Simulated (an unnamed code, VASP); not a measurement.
Mg3Cl in VASP and in the unnamed code

File INCAR:

```
PREC     = Accurate       # precision mode
ENCUT    = 520            # plane-wave cutoff, eV
EDIFF    = 1E-6           # SCF threshold, eV
ISMEAR   = 0              # smearing method
SIGMA    = 0.1            # smearing width, eV
LREAL    = F              # projectors in reciprocal space
LASPH    = T              # aspherical terms in the spheres
NELM     = 60             # most SCF steps
ALGO     = Normal         # electronic algorithm
ISIF     = 2              # what is computed and relaxed
LWAVE    = F              # write WAVECAR
LCHARG   = F              # write CHGCAR
GGA      = PE             # functional
NBANDS   = 14             # bands
```

File KPOINTS:

```
Automatic mesh
0
Gamma
  4 4 4
```

Contents of POSCAR:

```
Mg3Cl
1.0
    4.3088979439      0.0000000000      0.0000000000
    0.0000000000      4.3088979439      0.0000000000
    0.0000000000      0.0000000000      4.3088979439
Mg Cl
3 1
Direct
    0.0000000000      0.5000000000      0.5000000000
    0.5000000000      0.0000000000      0.5000000000
    0.5000000000      0.5000000000      0.0000000000
    0.0000000000      0.0000000000      0.0000000000
```

Input for the unnamed code:

```yaml
crystal:
  lattice:
    - [4.3088979439, 0.0, 0.0]
    - [0.0, 4.3088979439, 0.0]
    - [0.0, 0.0, 4.3088979439]
  atoms:
    - { symbol: Mg, position: [0.0, 0.5, 0.5] }
    - { symbol: Mg, position: [0.5, 0.0, 0.5] }
    - { symbol: Mg, position: [0.5, 0.5, 0.0] }
    - { symbol: Cl, position: [0.0, 0.0, 0.0] }
basis:
  ecutwfc: 420
kpoints:
  mp_grid: { grid: [4, 4, 4] }
hamiltonian:
  xc: pbe
scf:
  occupations: { method: gaussian, width: 0.1 }
  lower_state_search: "off"
output:
  forces: true
  stress: true
  eigenvalues: true
```

Alike in both runs: task single point; functional PBE; k mesh 4 × 4 × 4; occupations gaussian, width 0.1 eV; no spin polarisation.

|  | VASP | unnamed code |
| --- | --- | --- |
| version | VASP 6.6.1 | unnamed code |
| potentials or method | VASP PAW PBE potentials, release 64 (Mg, Cl) | scalar-relativistic, plane waves, PAW |
| plane-wave cutoff (eV) | 520 | 420 |
| valence electrons in the cell | 13 | 37 |

```csv
,VASP,unnamed code,unnamed code less VASP
gap on the k mesh at the Fermi level (eV),none,none,-
pressure (GPa),8.3,8.4,+0.07
```

A gap of «none» marks a metal or a gap that the smearing closes. VASP's potentials hold 13 valence electrons a cell and the unnamed code's 37, so a difference there can come from the potentials and not from the codes.

The k mesh is coarse, so the values compare programs but aren't converged.

Time and hardware:

- unnamed code: 1.3 s of wall time on 1 thread of an Arm Neoverse V1, started by `dft run input.yaml --threads 1 --pin off --max-ram 2560MiB --backend cpu --events-out ev --progress --plain --runs-dir out`.

Each time is that of a single run on a host shared with other jobs, which can slow it. A run may also have computed things that aren't shown. The unnamed code was a development build.
